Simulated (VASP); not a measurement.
# Mg3CdSe4 (Pm-3m) in VASP: further runs, part 2 of 2

VASP 6.6.1. Earlier steps stand in the parts before.

## 4. Relaxation of cell and atoms, PBE

This run uses another cell than the first one, of 20.93 Å³/atom.

The input, INCAR:

```
PREC     = Accurate       # precision mode
ENCUT    = 600            # plane-wave cutoff, eV
EDIFF    = 1E-7           # SCF threshold, eV
ISMEAR   = 0              # smearing method
SIGMA    = 0.15           # smearing width, eV
LREAL    = False          # projectors in reciprocal space
LASPH    = True           # aspherical terms in the spheres
NELM     = 120            # most SCF steps
ALGO     = Normal         # electronic algorithm
ISIF     = 3              # what is computed and relaxed
LWAVE    = False          # write WAVECAR
LCHARG   = False          # write CHGCAR
GGA      = PE             # functional
IBRION   = 2              # ionic algorithm
NSW      = 36             # ionic steps
EDIFFG   = -0.08          # ionic threshold
GGA_COMPAT= False        
NELMIN   = 4
```

The input, KPOINTS:

```
Automatic mesh
0
Gamma
  2 2 2
```

The input, POSCAR:

```
Mg3CdSe4
1.0
    5.5120406200      0.0000000000      0.0000000000
    0.0000000000      5.5120406200      0.0000000000
    0.0000000000      0.0000000000      5.5120406200
Mg Cd Se
3 1 4
Direct
    0.0000000000      0.0000000000      0.5000000000
    0.0000000000      0.5000000000      0.0000000000
    0.5000000000      0.0000000000      0.0000000000
    0.5000000000      0.5000000000      0.5000000000
    0.0000000000      0.0000000000      0.0000000000
    0.5000000000      0.5000000000      0.0000000000
    0.5000000000      0.0000000000      0.5000000000
    0.0000000000      0.5000000000      0.5000000000
```

Potentials or basis: VASP PAW PBE potentials, release 64 (Mg, Cd, Se).

Launch:

```console
> cat potpaw_PBE.64/Mg/POTCAR potpaw_PBE.64/Cd/POTCAR potpaw_PBE.64/Se/POTCAR > POTCAR
> mpirun -np 1 vasp_std > vasp.out
```

OUTCAR:

```text
PREC = Accurate
   ENCUT = 600
   EDIFF = 1E-7
   ISMEAR = 0
   LREAL = False
   LASPH = True
   NELM = 120
   ISIF = 3
   GGA = PE
   IBRION = 2
   NSW = 36
   EDIFFG = -0.08
   NELMIN = 4

 ion  position               nearest neighbor table
   1  0.000  0.000  0.500-   5 2.76   7 2.76   8 2.76   5 2.76   8 2.76   7 2.76
   2  0.000  0.500  0.000-   5 2.76   6 2.76   8 2.76   8 2.76   5 2.76   6 2.76
   3  0.500  0.000  0.000-   5 2.76   6 2.76   7 2.76   7 2.76   6 2.76   5 2.76
   4  0.500  0.500  0.500-   6 2.76   7 2.76   8 2.76   6 2.76   7 2.76   8 2.76
   5  0.000  0.000  0.000-   1 2.76   2 2.76   3 2.76   1 2.76   2 2.76   3 2.76
   6  0.500  0.500  0.000-   2 2.76   3 2.76   4 2.76   4 2.76   3 2.76   2 2.76
   7  0.500  0.000  0.500-   1 2.76   3 2.76   4 2.76   3 2.76   4 2.76   1 2.76
   8  0.000  0.500  0.500-   1 2.76   2 2.76   4 2.76   2 2.76   1 2.76   4 2.76

  LATTYP: Found a simple cubic cell.
 ALAT       =     5.5120406200

  Lattice vectors:

 A1 = (   5.5120406200,   0.0000000000,   0.0000000000)
 A2 = (   0.0000000000,   5.5120406200,   0.0000000000)
 A3 = (   0.0000000000,   0.0000000000,   5.5120406200)

Analysis of symmetry for initial positions (statically):
=====================================================================
[... 156 lines left out ...]

 number of electron      42.0000002 magnetization

 Free energy of the ion-electron system (eV)
  ---------------------------------------------------
  ext. energy  EPLUGINS =         0.00000000
  ---------------------------------------------------
  free energy    TOTEN  =       -27.21283649 eV

  energy without entropy =      -27.17566679  energy(sigma->0) =      -27.19425164

------------------------ aborting loop because EDIFF is reached ----------------------------------------

  FORCE on cell =-STRESS in cart. coord.  units (eV):
  Direction    XX          YY          ZZ          XY          YZ          ZX
  --------------------------------------------------------------------------------------
  -------------------------------------------------------------------------------------
  Total        3.1557779      3.1557779      3.1557779      0.0000000     -0.0000000      0.0000000
  in kB       30.1911594     30.1911594     30.1911594      0.0000000     -0.0000000      0.0000000
  external PRESSURE =      30.1911594 kB  Pullay stress =       0.0000000 kB
[... 71 lines left out ...]
--------------------------------------- Ionic step        3  -------------------------------------------

 number of electron      42.0000003 magnetization

 Free energy of the ion-electron system (eV)
  ---------------------------------------------------
  ext. energy  EPLUGINS =         0.00000000
  ---------------------------------------------------
  free energy    TOTEN  =       -27.28295367 eV

  energy without entropy =      -27.24560880  energy(sigma->0) =      -27.26428124

 E-fermi :   3.0986     XC(G=0):  -9.4688

 val. band max:        3.0348076204   @ k =   0.5000   0.5000   0.5000
 cond. band min:       4.2098458144   @ k =   0.0000   0.0000   0.0000
 fundamental gap:      1.1750381941
 Fermi energy:         3.0986436827

 k-point     1 :       0.0000    0.0000    0.0000
  band No.  band energies     occupation
      1     -10.0534      2.00000
      2      -8.9944      2.00000
      3      -8.9944      2.00000
      4      -8.7751      2.00000
      5      -4.7260      2.00000
      6      -4.7260      2.00000
[... 140 lines left out ...]
  FREE ENERGIE OF THE ION-ELECTRON SYSTEM (eV)
  ---------------------------------------------------
  free  energy   TOTEN  =       -27.2829536747 eV

  energy  without entropy=      -27.2456088010  energy(sigma->0) =      -27.26428124

 reached required accuracy - stopping structural energy minimisation
```

OSZICAR:

```text
N       E                     dE             d eps       ncg     rms          rms(c)
DAV:   1     0.240843530466E+03    0.24084E+03   -0.19194E+04   208   0.156E+03
DAV:   2    -0.113208666157E+02   -0.25216E+03   -0.24716E+03   266   0.273E+02
DAV:   3    -0.284770336645E+02   -0.17156E+02   -0.16950E+02   246   0.712E+01
[... 29 lines left out ...]
DAV:   5    -0.272829528113E+02    0.32065E-04   -0.21726E-04   234   0.121E-01    0.332E-02
DAV:   6    -0.272829548067E+02   -0.19954E-05   -0.26022E-05   214   0.400E-02    0.865E-03
DAV:   7    -0.272829538143E+02    0.99245E-06   -0.39051E-07   210   0.336E-03    0.211E-03
DAV:   8    -0.272829536388E+02    0.17549E-06   -0.18955E-07   128   0.252E-03    0.406E-04
DAV:   9    -0.272829536747E+02   -0.35923E-07   -0.19046E-08   116   0.990E-04
   3 F= -.27282954E+02 E0= -.27264281E+02  d E =-.701172E-01
```

CONTCAR:

```text
Mg3CdSe4
   1.00000000000000
     5.5957038883414540    0.0000000000000000    0.0000000000000000
     0.0000000000000000    5.5957038883414540    0.0000000000000000
     0.0000000000000000   -0.0000000000000000    5.5957038883414540
  Mg              Cd              Se
     3     1     4
Direct
     0.0000000000000000    0.0000000000000000    0.5000000000000000
     0.0000000000000000    0.5000000000000000    0.0000000000000000
     0.5000000000000000    0.0000000000000000    0.0000000000000000
     0.5000000000000000    0.5000000000000000    0.5000000000000000
     0.0000000000000000    0.0000000000000000    0.0000000000000000
     0.5000000000000000    0.5000000000000000    0.0000000000000000
     0.5000000000000000    0.0000000000000000    0.5000000000000000
     0.0000000000000000    0.5000000000000000    0.5000000000000000

  0.00000000E+00  0.00000000E+00  0.00000000E+00
  0.00000000E+00  0.00000000E+00  0.00000000E+00
  0.00000000E+00  0.00000000E+00  0.00000000E+00
  0.00000000E+00  0.00000000E+00  0.00000000E+00
  0.00000000E+00  0.00000000E+00  0.00000000E+00
  0.00000000E+00  0.00000000E+00  0.00000000E+00
  0.00000000E+00  0.00000000E+00  0.00000000E+00
  0.00000000E+00  0.00000000E+00  0.00000000E+00
```

Wall time 2.2 min (1 thread of Intel Xeon 8481C, shared host); peak memory 0.34 GiB.

What came out:

* Free energy: -27.2830 eV
* Relaxed volume: 21.90 Å³/atom
* Relaxed cell: a = 5.596 Å, b = 5.596 Å, c = 5.596 Å, α = 90.00°, β = 90.00°, γ = 90.00°
* Space group after relaxing (to 0.1 Å): Pm-3m (No. 221)
* Energy gained by relaxing: 8.8 meV/atom
* Ionic steps: 3
* Pressure after relaxing: 0.0 GPa
* Band gap on the k mesh: zero (bands 21 and 22 overlap by 0.13 eV)

Step by step:
```csv
step,energy change (eV),largest force (eV/Å),pressure (GPa),volume (Å³)
1,0.0000,0.0000,3.02,167.47
2,-0.0660,0.0000,-0.66,177.21
3,-0.0701,0.0000,0.01,175.21
```

Final structure:
```
Mg Cd Se
1.0
     5.59570    0.00000    0.00000
     0.00000    5.59570    0.00000
     0.00000    0.00000    5.59570
Mg Cd Se
3 1 4
Cartesian
  0.0000 0.0000 2.7979
  0.0000 2.7979 0.0000
  2.7979 0.0000 0.0000
  2.7979 2.7979 2.7979
  0.0000 0.0000 0.0000
  2.7979 2.7979 0.0000
  2.7979 0.0000 2.7979
  0.0000 2.7979 2.7979
```

Caveat: the k points lie up to 0.56 Å⁻¹ apart in the final cell; semilocal functionals underestimate gaps, and a narrow one can read as zero.

## 5. Single point, PBE

The input, INCAR:

```
ALGO = Normal
EDIFF = 1E-6
ENCUT = 600
GGA = PE
GGA_COMPAT = F
ISIF = 2
ISMEAR = 0
LASPH = T
LCHARG = F
LREAL = F
LWAVE = F
NBANDS = 31
NELM = 120
PREC = Accurate
SIGMA = 0.15
```

The input, KPOINTS:

```
k-points
0
Gamma
  2 2 2
```

The input, POSCAR:

```
Mg3CdSe4
1.0
    5.5970478806      0.0000000000      0.0000000000
    0.0000000000      5.5970478806      0.0000000000
    0.0000000000      0.0000000000      5.5970478806
Mg Cd Se
3 1 4
Direct
    0.5000000000      0.0000000000      0.5000000000
    0.5000000000      0.5000000000      0.0000000000
    0.0000000000      0.5000000000      0.5000000000
    0.0000000000      0.0000000000      0.0000000000
    0.5000000000      0.0000000000      0.0000000000
    0.5000000000      0.5000000000      0.5000000000
    0.0000000000      0.5000000000      0.0000000000
    0.0000000000      0.0000000000      0.5000000000
```

Potentials or basis: VASP PAW PBE potentials, release 64 (Mg, Cd, Se).

Launch:

```console
> cat potpaw_PBE.64/Mg/POTCAR potpaw_PBE.64/Cd/POTCAR potpaw_PBE.64/Se/POTCAR > POTCAR
> mpirun -np 1 vasp_std > vasp.out
```

OUTCAR:

```text
EDIFF = 1E-6
   ENCUT = 600
   GGA = PE
   ISIF = 2
   ISMEAR = 0
   LASPH = T
   LREAL = F
   NELM = 120
   PREC = Accurate

 ion  position               nearest neighbor table
   1  0.500  0.000  0.500-   5 2.80   6 2.80   8 2.80   5 2.80   6 2.80   8 2.80
   2  0.500  0.500  0.000-   5 2.80   6 2.80   7 2.80   6 2.80   5 2.80   7 2.80
   3  0.000  0.500  0.500-   6 2.80   7 2.80   8 2.80   7 2.80   8 2.80   6 2.80
   4  0.000  0.000  0.000-   5 2.80   7 2.80   8 2.80   8 2.80   7 2.80   5 2.80
   5  0.500  0.000  0.000-   1 2.80   2 2.80   4 2.80   1 2.80   2 2.80   4 2.80
   6  0.500  0.500  0.500-   1 2.80   2 2.80   3 2.80   2 2.80   1 2.80   3 2.80
   7  0.000  0.500  0.000-   2 2.80   3 2.80   4 2.80   3 2.80   4 2.80   2 2.80
   8  0.000  0.000  0.500-   1 2.80   3 2.80   4 2.80   4 2.80   3 2.80   1 2.80

  LATTYP: Found a simple cubic cell.
 ALAT       =     5.5970478806

  Lattice vectors:

 A1 = (   5.5970478806,   0.0000000000,   0.0000000000)
 A2 = (   0.0000000000,   5.5970478806,   0.0000000000)
 A3 = (   0.0000000000,   0.0000000000,   5.5970478806)

Analysis of symmetry for initial positions (statically):
=====================================================================
 Subroutine PRICEL returns:
 Original cell was already a primitive cell.

 Routine SETGRP: Setting up the symmetry group for a
 simple cubic supercell.

 Subroutine GETGRP returns: Found 48 space group operations
 (whereof 48 operations were pure point group operations)
 out of a pool of 48 trial point group operations.

The static configuration has the point symmetry O_h .

Analysis of symmetry for dynamics (positions and initial velocities):
=====================================================================
 Subroutine PRICEL returns:
 Original cell was already a primitive cell.

 Routine SETGRP: Setting up the symmetry group for a
 simple cubic supercell.

 Subroutine GETGRP returns: Found 48 space group operations
 (whereof 48 operations were pure point group operations)
 out of a pool of 48 trial point group operations.

The dynamic configuration has the point symmetry O_h .

 Subroutine INISYM returns: Found 48 space group operations
 (whereof 48 operations are pure point group operations),
 and found     1 'primitive' translations

----------------------------------------------------------------------------------------

                                     Primitive cell

  volume of cell :     175.3384

  direct lattice vectors                    reciprocal lattice vectors
     5.597047881  0.000000000  0.000000000     0.178665615  0.000000000  0.000000000
     0.000000000  5.597047881  0.000000000     0.000000000  0.178665615  0.000000000
     0.000000000  0.000000000  5.597047881     0.000000000  0.000000000  0.178665615

  length of vectors
     5.597047881  5.597047881  5.597047881     0.178665615  0.178665615  0.178665615

  position of ions in fractional coordinates (direct lattice)
     0.500000000  0.000000000  0.500000000
     0.500000000  0.500000000  0.000000000
     0.000000000  0.500000000  0.500000000
     0.000000000  0.000000000  0.000000000
[... 39 lines left out ...]

 Found      4 irreducible k-points:

 Following reciprocal coordinates:
            Coordinates               Weight
  0.000000  0.000000  0.000000      1.000000
  0.500000  0.000000  0.000000      3.000000
  0.500000  0.500000  0.000000      3.000000
  0.500000  0.500000  0.500000      1.000000
   k-points           NKPTS =      4   k-points in BZ     NKDIM =      4   number of bands    NBANDS=     31
   number of dos      NEDOS =    301   number of ions     NIONS =      8
   total plane-waves  NPLWV = 110592
   dimension x,y,z NGX =    48 NGY =   48 NGZ =   48
   dimension x,y,z NGXF=    96 NGYF=   96 NGZF=   96
   ions per type =               3   1   4
   NGX,Y,Z   is equivalent  to a cutoff of  14.26, 14.26, 14.26 a.u.
   NGXF,Y,Z  is equivalent  to a cutoff of  28.51, 28.51, 28.51 a.u.
 SYSTEM =  unknown system
   PREC   = accura    normal or accurate (medium, high low for compatibility)
   ISTART =      0    job   : 0-new  1-cont  2-samecut
   ICHARG =      2    charge: 1-file 2-atom 10-const
   ISPIN  =      1    spin polarized calculation?
   LNONCOLLINEAR =      F non collinear calculations
   LSORBIT =      F    spin-orbit coupling
   LASPH  =      T    aspherical Exc in radial PAW
   ENCUT  =  600.0 eV  44.10 Ry    6.64 a.u.  11.18 11.18 11.18*2*pi/ulx,y,z
   NELM   =    120;   NELMIN=  2; NELMDL= -5     # of ELM steps
   EDIFF  = 0.1E-05   stopping-criterion for ELM
   LREAL  =      F    real-space projection
   EDIFFG = 0.1E-04   stopping-criterion for IOM
   NSW    =      0    number of steps for IOM
   IBRION =     -1    ionic relax: 0-MD 1-quasi-New 2-CG
   NFREE  =      0    steps in history (QN), initial steepest desc. (CG)
   ISIF   =      2    stress and relaxation
   ISYM   =      2    0-nonsym 1-usesym 2-fastsym
   POTIM  = 0.5000    time-step for ionic-motion
   TEBEG  =    0.0;   TEEND  =   0.0 temperature during run
   PSTRESS=    0.0 pullay stress
   NELECT =      42.0000    total number of electrons
   NUPDOWN=      -1.0000    fix difference up-down
   EMIN   =  10.00;   EMAX   =-10.00  energy-range for DOS
   EFERMI =   0.00;   METHOD = LEGACY
   ISMEAR =     0;   SIGMA  =   0.15  broadening in eV -4-tet -1-fermi 0-gaus
   EFERMI_NEDOS =   21; number of points for ismear=-14 and -15
   IALGO  =     38    algorithm
   IMIX   =      4    mixing-type and parameters
     AMIX     =   0.40;   BMIX     =  1.00
     AMIX_MAG =   1.60;   BMIX_MAG =  1.00
  volume/ion in A,a.u.               =      21.92       147.91
  Fermi-wavevector in a.u.,A,eV,Ry     =   1.016714  1.921311 14.064449  1.033708
  Thomas-Fermi vector in A             =   2.150074
   LORBIT       =      0    0 simple, 1 ext, 2 COOP (PROOUT), +10 PAW based schemes
   GGA     = PE    functional components
   LHFCALC =     F    Hartree Fock is set to
   AEXX    =    0.0000 exact exchange contribution
   IVDW    =     0    specifies the selected vdW correction
   LEPSILON=     F    determine dielectric tensor
   LRPA    =     F    only Hartree local field effects (RPA)
 non-spin polarized calculation
 Gauss-broadening in eV      SIGMA  =   0.15
  energy-cutoff  :      600.00
  volume of cell :      175.34
 maximum number of plane-waves:      5904
 NGX is ok and might be reduce to    48
   NGX = 23   NGY = 23   NGZ = 23

 number of electron      42.0000003 magnetization

 Free energy of the ion-electron system (eV)
  ---------------------------------------------------
  ext. energy  EPLUGINS =         0.00000000
  ---------------------------------------------------
  free energy    TOTEN  =       -27.28386039 eV

  energy without entropy =      -27.24651261  energy(sigma->0) =      -27.26518650

 E-fermi :   3.0920     XC(G=0):  -9.4658

 val. band max:        3.0281749882   @ k =   0.5000   0.5000   0.5000
 cond. band min:       4.2027322443   @ k =   0.0000   0.0000   0.0000
 fundamental gap:      1.1745572561
 Fermi energy:         3.0920472280

 k-point     1 :       0.0000    0.0000    0.0000
  band No.  band energies     occupation
      1     -10.0555      2.00000
      2      -8.9981      2.00000
      3      -8.9981      2.00000
      4      -8.7794      2.00000
      5      -4.7306      2.00000
      6      -4.7306      2.00000
[... 125 lines left out ...]
     30       8.5233      0.00000
     31       8.5348      0.00000

------------------------ aborting loop because EDIFF is reached ----------------------------------------

  FORCE on cell =-STRESS in cart. coord.  units (eV):
  Direction    XX          YY          ZZ          XY          YZ          ZX
  --------------------------------------------------------------------------------------
  -------------------------------------------------------------------------------------
  Total       -0.0441015     -0.0441015     -0.0441015     -0.0000000      0.0000000     -0.0000000
  in kB       -0.4029834     -0.4029834     -0.4029834     -0.0000000      0.0000000     -0.0000000
  external PRESSURE =      -0.4029834 kB  Pullay stress =       0.0000000 kB

 VOLUME and BASIS-vectors are now :
 -----------------------------------------------------------------------------
  energy-cutoff  :      600.00
  volume of cell :      175.34
      direct lattice vectors                 reciprocal lattice vectors
     5.597047881  0.000000000  0.000000000     0.178665615  0.000000000  0.000000000
     0.000000000  5.597047881  0.000000000     0.000000000  0.178665615  0.000000000
     0.000000000  0.000000000  5.597047881     0.000000000  0.000000000  0.178665615

 POSITION                                       TOTAL-FORCE (eV/Angst)
 -----------------------------------------------------------------------------------
      2.79852      0.00000      2.79852         0.000000      0.000000      0.000000
      2.79852      2.79852      0.00000         0.000000      0.000000      0.000000
      0.00000      2.79852      2.79852         0.000000      0.000000      0.000000
      0.00000      0.00000      0.00000         0.000000      0.000000      0.000000
      2.79852      0.00000      0.00000         0.000000      0.000000      0.000000
      2.79852      2.79852      2.79852         0.000000      0.000000      0.000000
      0.00000      2.79852      0.00000         0.000000      0.000000      0.000000
      0.00000      0.00000      2.79852         0.000000      0.000000      0.000000
 -----------------------------------------------------------------------------------
    total drift:                                0.000000      0.000000      0.000000

  FREE ENERGIE OF THE ION-ELECTRON SYSTEM (eV)
  ---------------------------------------------------
  free  energy   TOTEN  =       -27.2838603918 eV

  energy  without entropy=      -27.2465126105  energy(sigma->0) =      -27.26518650
```

It took 36 s on 1 thread of Intel Xeon 8481C, shared host; peak memory 0.32 GiB.

Results:

```yaml
Free_energy: -27.2839 eV
Pressure: 0.0 GPa
Band_gap_on_the_k_mesh: zero (bands 21 and 22 overlap by 0.13 eV)
```

Levels at points of the mesh, in eV from the Fermi level:
```tsv
k point	band 18	band 19	band 20	band 21	band 22	band 23	band 24	band 25
(0.00, 0.00, 0.00)	-2.17	-0.58	-0.58	-0.58	-0.19	1.11	1.11	1.48
(0.50, 0.00, 0.00)	-1.54	-1.54	-1.41	-1.41	2.88	3.21	3.56	3.67
(0.50, 0.50, 0.00)	-1.11	-1.09	-1.09	-0.11	3.87	4.09	4.09	4.18
(0.50, 0.50, 0.50)	-0.96	-0.96	-0.06	-0.06	3.14	3.14	3.14	3.19
```

Caveat: the k points lie up to 0.56 Å⁻¹ apart; semilocal functionals underestimate gaps, and a narrow one can read as zero.

## 6. The runs side by side

```csv
task,cell,gap on the mesh (eV),pressure (GPa),relaxed volume (Å³/atom)
single point,"a = 5.600 Å, 8 atoms",none,-0.1,-
relaxation of cell and atoms,"relaxed from a = 5.640 Å, 8 atoms",none,0.2,21.82
relaxation of cell and atoms,"relaxed from a = 5.512 Å, 8 atoms",none,0.0,21.90
single point,"a = 5.597 Å, 8 atoms",none,0.0,-
```

Alike in all rows: level PBE; potentials or basis VASP PAW PBE potentials, release 64 (Mg, Cd, Se); no spin polarisation; k mesh 2 × 2 × 2; cutoff (eV) 600; smearing gaussian 0.15 eV.

Caveats: all runs use coarse meshes; semilocal functionals underestimate gaps, and a narrow one can read as zero.

Total energies depend on the potentials used, so only differences within one code and one set of settings carry meaning.

The gap in the log of VASP goes by the Fermi energy; the results here count the filled bands.